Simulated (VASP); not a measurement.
Set up this calculation in VASP 6.6.1, as the native input.

- Task: relaxation of shape and atoms at fixed volume
- Functional: LDA
- Potentials or basis: VASP PAW LDA potentials, release 64 (H, Th)
- Cutoff: 600 eV
- k mesh: 12 × 12 × 12
- Occupations: gaussian, width 0.05 eV
- Spin: no spin polarisation
- Dipole correction: no
- Further INCAR settings: ALGO = Fast; EDIFF = 1e-06; IBRION = 2; EDIFFG = -0.01; NSW = 60; ISIF = 4

The structure of ThH3 lies in POSCAR:

```
ThH3
1.0
   -1.7285215648      1.7285215648      3.2460562902
    1.7285215648     -1.7285215648      3.2460562902
    1.7285215648      1.7285215648     -3.2460562902
H Th
3 1
Direct
    0.7500000000      0.2500000000      0.5000000000
    0.2500000000      0.7500000000      0.5000000000
    0.5000000000      0.5000000000      0.0000000000
    0.0000000000      0.0000000000      0.0000000000
```

One way to write it, as run:

INCAR

```
PREC = Accurate
ENCUT = 600
EDIFF = 1E-6
ISMEAR = 0
SIGMA = 0.05
LREAL = F
LASPH = T
NELM = 80
ALGO = Fast
ISIF = 4
LWAVE = F
LCHARG = F
IBRION = 2
NSW = 60
EDIFFG = -0.01
```

KPOINTS

```
regular mesh
0
Gamma
  12 12 12
```

Potentials or basis: VASP PAW LDA potentials, release 64 (H, Th).

Command:

```sh
$ cat potpaw_LDA.64/H/POTCAR potpaw_LDA.64/Th/POTCAR > POTCAR
$ mpirun -np 1 vasp_std > vasp.out
```

Results of the run:

```yaml
Energy_gained_by_relaxing: 0.0 meV/atom
Ionic_steps: 3
Pressure_after_relaxing: 0.3 GPa
Band_gap_on_the_k_mesh: zero (an odd number of electrons rules out a gap without spin polarisation)
```

Caveat: spin-orbit coupling is left out, which moves the levels of the heavy elements; an odd number of electrons without spin polarisation forces a metal; a magnetic or distorted state may lie lower.

Wall time 93 s on 1 thread of Intel(R) Xeon(R) 6975P-C (Granite Rapids), on a shared host, peak memory 0.27 GiB.
